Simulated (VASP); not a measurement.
# NiGe (Pnma) in VASP: single point with PBE

Aim: the single point of NiGe with PBE.

Program: VASP 6.6.1. These are calculated values, not measurements. Logs are shortened: lines on timing, memory, paths and dates and some standing lists are left out, and cuts for length are marked.

## Step 1: The cell of the first run

It takes space group Pnma (No. 62, orthorhombic). The conventional cell has a = 5.394 Å, b = 3.484 Å, c = 5.845 Å, α = 90.00°, β = 90.00°, γ = 90.00°. Ni (site symmetry m) has 6 Ge at 2.35 to 2.52 Å and 4 Ni at 2.78 to 2.83 Å within 3.1 Å. Ge (site symmetry m) has 6 Ni at 2.35 to 2.52 Å and 2 Ge at 2.88 Å within 3.1 Å.

## Step 2: Single point, PBE

INCAR reads:

```
SYSTEM = NiGe
PREC     = Accurate       ! precision mode
ENCUT    = 520            ! plane-wave cutoff, eV
EDIFF    = 1E-7           ! SCF threshold, eV
ISMEAR   = 1              ! smearing method
SIGMA    = 0.1            ! smearing width, eV
LREAL    = .False.        ! projectors in reciprocal space
LASPH    = .True.         ! aspherical terms in the spheres
NELM     = 80             ! most SCF steps
ALGO     = Normal         ! electronic algorithm
ISIF     = 2              ! what is computed and relaxed
LWAVE    = .False.        ! write WAVECAR
LCHARG   = .False.        ! write CHGCAR
GGA      = PE             ! functional
NBANDS   = 58             ! bands
```

KPOINTS reads:

```
Automatic mesh
0
Gamma
  7 11 7
  0 0 0
```

POSCAR reads:

```
NiGe
1.0
    5.3940674348      0.0000000000      0.0000000000
    0.0000000000      3.4839932501      0.0000000000
    0.0000000000      0.0000000000      5.8446087987
Ni Ge
4 4
Direct
    0.5055154391      0.2500000000      0.6908150900
    0.4944845609      0.7500000000      0.3091849100
    0.0055154391      0.2500000000      0.8091849100
    0.9944845609      0.7500000000      0.1908150900
    0.6903870161      0.2500000000      0.0875148390
    0.3096129839      0.7500000000      0.9124851610
    0.1903870161      0.2500000000      0.4124851610
    0.8096129839      0.7500000000      0.5875148390
```

Potentials or basis: VASP PAW PBE potentials, release 64 (Ni, Ge_d).

Command:

```
$ cat potpaw_PBE.64/Ni/POTCAR potpaw_PBE.64/Ge_d/POTCAR > POTCAR
$ mpirun -np 1 vasp_std > vasp.out
```

OUTCAR:

```text
SYSTEM = NiGe
   PREC = Accurate
   ENCUT = 520
   EDIFF = 1E-7
   ISMEAR = 1
   LREAL = .False.
   LASPH = .True.
   NELM = 80
   ISIF = 2
   GGA = PE

 ion  position               nearest neighbor table
   1  0.506  0.250  0.691-   7 2.35   6 2.41   6 2.41   8 2.47   8 2.47   5 2.52   3 2.78   3 2.78
                             2 2.83   2 2.83
   2  0.494  0.750  0.309-   8 2.35   5 2.41   5 2.41   7 2.47   7 2.47   6 2.52   4 2.78   4 2.78
                             1 2.83   1 2.83
   3  0.006  0.250  0.809-   5 2.35   8 2.41   8 2.41   6 2.47   6 2.47   7 2.52   1 2.78   1 2.78
                             4 2.83   4 2.83
   4  0.994  0.750  0.191-   6 2.35   7 2.41   7 2.41   5 2.47   5 2.47   8 2.52   2 2.78   2 2.78
                             3 2.83   3 2.83
   5  0.690  0.250  0.088-   3 2.35   2 2.41   2 2.41   4 2.47   4 2.47   1 2.52   6 2.88   6 2.88

   6  0.310  0.750  0.912-   4 2.35   1 2.41   1 2.41   3 2.47   3 2.47   2 2.52   5 2.88   5 2.88

   7  0.190  0.250  0.412-   1 2.35   4 2.41   4 2.41   2 2.47   2 2.47   3 2.52   8 2.88   8 2.88

   8  0.810  0.750  0.588-   2 2.35   3 2.41   3 2.41   1 2.47   1 2.47   4 2.52   7 2.88   7 2.88

  LATTYP: Found a simple orthorhombic cell.
 ALAT       =     3.4839932501
 B/A-ratio  =     1.5482427914
 C/A-ratio  =     1.6775603106

  Lattice vectors:

 A1 = (   0.0000000000,  -3.4839932501,   0.0000000000)
 A2 = (   5.3940674348,   0.0000000000,   0.0000000000)
 A3 = (   0.0000000000,   0.0000000000,   5.8446087987)

Analysis of symmetry for initial positions (statically):
=====================================================================
 Subroutine PRICEL returns:
 Original cell was already a primitive cell.

 Routine SETGRP: Setting up the symmetry group for a
 simple orthorhombic supercell.

 Subroutine GETGRP returns: Found  8 space group operations
 (whereof  2 operations were pure point group operations)
 out of a pool of  8 trial point group operations.

The static configuration has the point symmetry S_2 .
 The point group associated with its full space group is D_2h.

Analysis of symmetry for dynamics (positions and initial velocities):
=====================================================================
 Subroutine PRICEL returns:
 Original cell was already a primitive cell.

 Routine SETGRP: Setting up the symmetry group for a
 simple orthorhombic supercell.

 Subroutine GETGRP returns: Found  8 space group operations
 (whereof  2 operations were pure point group operations)
 out of a pool of  8 trial point group operations.

The dynamic configuration has the point symmetry S_2 .
 The point group associated with its full space group is D_2h.

 Subroutine INISYM returns: Found  8 space group operations
 (whereof  2 operations are pure point group operations),
 and found     1 'primitive' translations

----------------------------------------------------------------------------------------

                                     Primitive cell

  volume of cell :     109.8371

  direct lattice vectors                    reciprocal lattice vectors
     5.394067435  0.000000000  0.000000000     0.185388858  0.000000000  0.000000000
     0.000000000  3.483993250  0.000000000     0.000000000  0.287026963  0.000000000
     0.000000000  0.000000000  5.844608799     0.000000000  0.000000000  0.171097850

  length of vectors
     5.394067435  3.483993250  5.844608799     0.185388858  0.287026963  0.171097850

  position of ions in fractional coordinates (direct lattice)
     0.505515439  0.250000000  0.690815090
     0.494484561  0.750000000  0.309184910
     0.005515439  0.250000000  0.809184910
     0.994484561  0.750000000  0.190815090
     0.690387016  0.250000000  0.087514839
     0.309612984  0.750000000  0.912485161
     0.190387016  0.250000000  0.412485161
     0.809612984  0.750000000  0.587514839

  ion indices of the primitive-cell ions
   primitive index   ion index
                 1           1
                 2           2
                 3           3
                 4           4
                 5           5
                 6           6
                 7           7
                 8           8

----------------------------------------------------------------------------------------

 KPOINTS: Automatic mesh

Automatic generation of k-mesh.
 Grid dimensions read from file:
 generate k-points for:    7   11    7

 Generating k-lattice:

  Cartesian coordinates                     Fractional coordinates (reciprocal lattice)
     0.026484123  0.000000000  0.000000000     0.142857143  0.000000000  0.000000000
     0.000000000  0.026093360  0.000000000     0.000000000  0.090909091  0.000000000
     0.000000000  0.000000000  0.024442550     0.000000000  0.000000000  0.142857143

  Length of vectors
     0.026484123  0.026093360  0.024442550

  Shift w.r.t. Gamma in fractional coordinates (k-lattice)
     0.000000000  0.000000000  0.000000000

 Subroutine IBZKPT returns following result:
 ===========================================

 Found     96 irreducible k-points:

 Following reciprocal coordinates:
            Coordinates               Weight
  0.000000  0.000000  0.000000      1.000000
  0.142857  0.000000  0.000000      2.000000
  0.285714  0.000000  0.000000      2.000000
  0.428571  0.000000  0.000000      2.000000
  0.000000  0.090909  0.000000      2.000000
  0.142857  0.090909  0.000000      4.000000
[... 16 lines left out ...]
  0.285714  0.454545  0.000000      4.000000
  0.428571  0.454545  0.000000      4.000000
 [... further k-points ...]
   k-points           NKPTS =     96   k-points in BZ     NKDIM =     96   number of bands    NBANDS=     58
   number of dos      NEDOS =    301   number of ions     NIONS =      8
   total plane-waves  NPLWV =  53760
   dimension x,y,z NGX =    40 NGY =   28 NGZ =   48
   dimension x,y,z NGXF=    80 NGYF=   56 NGZF=   96
   ions per type =               4   4
   NGX,Y,Z   is equivalent  to a cutoff of  12.33, 13.36, 13.65 a.u.
   NGXF,Y,Z  is equivalent  to a cutoff of  24.66, 26.72, 27.31 a.u.
 SYSTEM =  NiGe
   PREC   = accura    normal or accurate (medium, high low for compatibility)
   ISTART =      0    job   : 0-new  1-cont  2-samecut
   ICHARG =      2    charge: 1-file 2-atom 10-const
   ISPIN  =      1    spin polarized calculation?
   LNONCOLLINEAR =      F non collinear calculations
   LSORBIT =      F    spin-orbit coupling
   LASPH  =      T    aspherical Exc in radial PAW
   ENCUT  =  520.0 eV  38.22 Ry    6.18 a.u.  10.03  6.48 10.87*2*pi/ulx,y,z
   NELM   =     80;   NELMIN=  2; NELMDL= -5     # of ELM steps
   EDIFF  = 0.1E-06   stopping-criterion for ELM
   LREAL  =      F    real-space projection
   EDIFFG = 0.1E-05   stopping-criterion for IOM
   NSW    =      0    number of steps for IOM
   IBRION =     -1    ionic relax: 0-MD 1-quasi-New 2-CG
   NFREE  =      0    steps in history (QN), initial steepest desc. (CG)
   ISIF   =      2    stress and relaxation
   ISYM   =      2    0-nonsym 1-usesym 2-fastsym
   POTIM  = 0.5000    time-step for ionic-motion
   TEBEG  =    0.0;   TEEND  =   0.0 temperature during run
   PSTRESS=    0.0 pullay stress
   NELECT =      96.0000    total number of electrons
   NUPDOWN=      -1.0000    fix difference up-down
   EMIN   =  10.00;   EMAX   =-10.00  energy-range for DOS
   EFERMI =   0.00;   METHOD = LEGACY
   ISMEAR =     1;   SIGMA  =   0.10  broadening in eV -4-tet -1-fermi 0-gaus
   EFERMI_NEDOS =   21; number of points for ismear=-14 and -15
   IALGO  =     38    algorithm
   IMIX   =      4    mixing-type and parameters
     AMIX     =   0.40;   BMIX     =  1.00
     AMIX_MAG =   1.60;   BMIX_MAG =  1.00
  volume/ion in A,a.u.               =      13.73        92.65
  Fermi-wavevector in a.u.,A,eV,Ry     =   1.565245  2.957883 33.334145  2.449991
  Thomas-Fermi vector in A             =   2.667749
   LORBIT       =      0    0 simple, 1 ext, 2 COOP (PROOUT), +10 PAW based schemes
   GGA     = PE    functional components
   LHFCALC =     F    Hartree Fock is set to
   AEXX    =    0.0000 exact exchange contribution
   IVDW    =     0    specifies the selected vdW correction
   LEPSILON=     F    determine dielectric tensor
   LRPA    =     F    only Hartree local field effects (RPA)
 non-spin polarized calculation
 Methfessel and Paxton  Order N= 1 SIGMA  =   0.10
  energy-cutoff  :      520.00
  volume of cell :      109.84
 maximum number of plane-waves:      2981
   NGX = 21   NGY = 13   NGZ = 21

 number of electron      95.9999944 magnetization

 Free energy of the ion-electron system (eV)
  ---------------------------------------------------
  ext. energy  EPLUGINS =         0.00000000
  ---------------------------------------------------
  free energy    TOTEN  =       -42.41637101 eV

  energy without entropy =      -42.41714818  energy(sigma->0) =      -42.41663007

 E-fermi :   8.6049     XC(G=0): -12.3993

 val. band max:        8.5864653400   @ k =   0.2857   0.4545   0.1429
 cond. band min:       8.6101465205   @ k =   0.4286   0.1818   0.1429
 fundamental gap:      0.0236811805
 Fermi energy:         8.6049080851

 k-point     1 :       0.0000    0.0000    0.0000
  band No.  band energies     occupation
      1     -16.0756      2.00000
      2     -16.0634      2.00000
      3     -16.0578      2.00000
      4     -16.0547      2.00000
      5     -16.0386      2.00000
      6     -16.0207      2.00000
[... 50 lines left out ...]
     57      15.1562      0.00000
     58      15.2173      0.00000

 k-point     2 :       0.1429    0.0000    0.0000
  band No.  band energies     occupation
      1     -16.0749      2.00000
      2     -16.0640      2.00000
      3     -16.0572      2.00000
      4     -16.0542      2.00000
      5     -16.0385      2.00000
      6     -16.0225      2.00000
[... 50 lines left out ...]
     57      14.6933      0.00000
     58      14.9642      0.00000

 k-point     3 :       0.2857    0.0000    0.0000
  band No.  band energies     occupation
      1     -16.0730      2.00000
      2     -16.0655      2.00000
      3     -16.0556      2.00000
      4     -16.0532      2.00000
      5     -16.0381      2.00000
      6     -16.0273      2.00000
[... 1216 lines left out ...]
      3     -16.0564      2.00000
      4     -16.0557      2.00000
      5     -16.0334      2.00000
      6     -16.0278      2.00000
[... 50 lines left out ...]
     57      14.3569      0.00000
     58      15.2586      0.00000

 k-point    24 :       0.4286    0.4545    0.0000
  band No.  band energies     occupation
      1     -16.0621      2.00000
      2     -16.0618      2.00000
      3     -16.0554      2.00000
      4     -16.0554      2.00000
      5     -16.0301      2.00000
      6     -16.0256      2.00000
[... 50 lines left out ...]
     57      15.5428      0.00000
     58      16.0092      0.00000

 [... further k-points ...]

------------------------ aborting loop because EDIFF is reached ----------------------------------------

  FORCE on cell =-STRESS in cart. coord.  units (eV):
  Direction    XX          YY          ZZ          XY          YZ          ZX
  --------------------------------------------------------------------------------------
  -------------------------------------------------------------------------------------
  Total        0.1699724      0.0435185      0.0998856      0.0000000      0.0000000      0.0000000
  in kB        2.4793611      0.6347976      1.4570161      0.0000000      0.0000000      0.0000000
  external PRESSURE =       1.5237250 kB  Pullay stress =       0.0000000 kB

 VOLUME and BASIS-vectors are now :
 -----------------------------------------------------------------------------
  energy-cutoff  :      520.00
  volume of cell :      109.84
      direct lattice vectors                 reciprocal lattice vectors
     5.394067435  0.000000000  0.000000000     0.185388858  0.000000000  0.000000000
     0.000000000  3.483993250  0.000000000     0.000000000  0.287026963  0.000000000
     0.000000000  0.000000000  5.844608799     0.000000000  0.000000000  0.171097850

 POSITION                                       TOTAL-FORCE (eV/Angst)
 -----------------------------------------------------------------------------------
      2.72678      0.87100      4.03754         0.010616     -0.000000     -0.003832
      2.66728      2.61299      1.80706        -0.010616     -0.000000      0.003832
      0.02975      0.87100      4.72937         0.010616      0.000000      0.003832
      5.36432      2.61299      1.11524        -0.010616     -0.000000     -0.003832
      3.72399      0.87100      0.51149        -0.001176     -0.000000      0.005659
      1.67007      2.61299      5.33312         0.001176     -0.000000     -0.005659
      1.02696      0.87100      2.41081        -0.001176      0.000000     -0.005659
      4.36711      2.61299      3.43379         0.001176     -0.000000      0.005659
 -----------------------------------------------------------------------------------
    total drift:                               -0.000000      0.000000      0.000000

  FREE ENERGIE OF THE ION-ELECTRON SYSTEM (eV)
  ---------------------------------------------------
  free  energy   TOTEN  =       -42.4163710146 eV

  energy  without entropy=      -42.4171481821  energy(sigma->0) =      -42.41663007
```

Run time: 17 min. Hardware: 1 thread of Intel Xeon 8481C, shared host; peak memory 0.54 GiB.

What came out:

```yaml
Free_energy: -42.4164 eV
Pressure: 0.2 GPa
Largest_force: 0.011 eV/Å
Band_gap_on_the_k_mesh: zero (bands 48 and 49 overlap by 1.77 eV)
```

Forces on the atoms (eV/Å):
```
Ni   0.011  0.000 -0.004
Ni  -0.011  0.000  0.004
Ni   0.011  0.000  0.004
Ni  -0.011  0.000 -0.004
Ge  -0.001  0.000  0.006
Ge   0.001  0.000 -0.006
Ge  -0.001  0.000 -0.006
Ge   0.001  0.000  0.006
```

Stress tensor (GPa, compression positive):
```
0.25 0.00 0.00
0.00 0.06 0.00
0.00 0.00 0.15
```

Levels at points of the mesh, in eV from the Fermi level:
| k point | band 45 | band 46 | band 47 | band 48 | band 49 | band 50 | band 51 | band 52 |
| --- | --- | --- | --- | --- | --- | --- | --- | --- |
| (0.00, 0.00, 0.00) | -1.63 | -1.06 | -0.82 | -0.81 | 0.59 | 0.80 | 3.86 | 4.01 |

Spin polarisation is off, so any magnetic state and its effect on volume and gap are missing.

The gap in the log of VASP goes by the Fermi energy; the results here count the filled bands.